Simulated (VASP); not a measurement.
Input of a VASP 6.6.1 run:

File INCAR:

```
  PREC = Accurate
  ENCUT = 500
  EDIFF = 1E-7
  ISMEAR = -1
  SIGMA = 0.05
  LREAL = False
  LASPH = True
  NELM = 120
  ALGO = Normal
  ISIF = 3
  LWAVE = False
  LCHARG = False
  GGA = B5
  ALDAX = 1.0
  AGGAX = 1.0
  AGGAC = 1.0
  ALDAC = 0.0
  IVDW = 12
  VDW_S6 = 1.0
  VDW_S8 = 2.6996
  VDW_A1 = 0.4298
  VDW_A2 = 4.2359
  IBRION = 2
  NSW = 60
  EDIFFG = -0.01
  GGA_COMPAT = False
  NELMIN = 4
  KPAR = 8
```

The input KPOINTS:

```
Automatic mesh
0
Gamma
  10 9 10
```

The input POSCAR:

```
Sn
1.0
   -1.6664398100      1.7077874900      2.1828021800
    1.7938717800     -1.8589232500      2.3916531200
    1.6937133800      1.8854440200     -2.2975624100
Sn
1
Direct
    0.0000000000      0.0000000000      0.0000000000
```

Potentials or basis: VASP PAW PBE potentials, release 64 (Sn_d).

Command:

```sh
$ cat potpaw_PBE.64/Sn_d/POTCAR > POTCAR
$ mpirun -np 8 vasp_std > vasp.out
```

(1) What does it give for the band gap on the k mesh?

(2) What does it give for the relaxed volume?

(3) Estimate the dispersion energy per atom.

## Answers

(1) zero (bands 7 and 8 overlap by 8.91 eV).

(2) 27.53 Å³/atom.

(3) -0.907 eV.

Caveat: the PAW data sets were made with another functional, which shifts forces and pressure a little; spin-orbit coupling is left out, which moves the levels of the heavy elements.

Run time: the BLYP+D3(BJ) cell relaxation behind this took 2.8 min on 8 MPI ranks of Intel Xeon 6975P-C (Granite Rapids). The host was shared with other jobs, which can slow a run.
